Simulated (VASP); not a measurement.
A run of VASP 6.6.1 is set up as follows.

File INCAR:

```
ALGO     = Normal         # electronic algorithm
EDIFF    = 1E-7           # SCF threshold, eV
EDIFFG   = -0.01          # ionic threshold
ENCUT    = 600            # plane-wave cutoff, eV
GGA      = PE             # functional
IBRION   = 2              # ionic algorithm
ISIF     = 3              # what is computed and relaxed
ISMEAR   = 0              # smearing method
LASPH    = T              # aspherical terms in the spheres
LCHARG   = F              # write CHGCAR
LREAL    = F              # projectors in reciprocal space
LWAVE    = F              # write WAVECAR
NELM     = 100            # most SCF steps
NSW      = 100            # ionic steps
PREC     = Accurate       # precision mode
SIGMA    = 0.1            # smearing width, eV
```

The input KPOINTS:

```
k-points
0
Gamma
  10 10 10
```

Contents of POSCAR:

```
Al2O
1.0
    0.0000000000      3.6248322484      3.6248322484
    3.6248322484      0.0000000000      3.6248322484
    3.6248322484      3.6248322484      0.0000000000
Al O
4 2
Direct
    0.6250000000      0.1250000000      0.6250000000
    0.6250000000      0.6250000000      0.1250000000
    0.1250000000      0.6250000000      0.6250000000
    0.6250000000      0.6250000000      0.6250000000
    0.0000000000      0.0000000000      0.0000000000
    0.2500000000      0.2500000000      0.2500000000
```

Potentials or basis: VASP PAW PBE potentials, release 64 (Al, O).

Run with:

```sh
$ cat potpaw_PBE.64/Al/POTCAR potpaw_PBE.64/O/POTCAR > POTCAR
$ mpirun -np 1 vasp_std > vasp.out
```

(1) Predict the relaxed cell.

(2) Estimate the space group after relaxing (to 0.1 Å).

(3) What does it give for the band gap on the k mesh?

(4) What does it give for the relaxed volume?

Answers

(1) a = 5.130 Å, b = 5.130 Å, c = 5.130 Å, α = 60.00°, β = 60.00°, γ = 60.00°.

(2) Fd-3m (No. 227).

(3) zero (bands 12 and 13 overlap by 0.99 eV).

(4) 15.91 Å³/atom.

The PBE cell relaxation behind this (6 atoms in its input) needed 77 s on one MPI rank of Intel Xeon 6975P-C (Granite Rapids). The host was shared with other jobs.
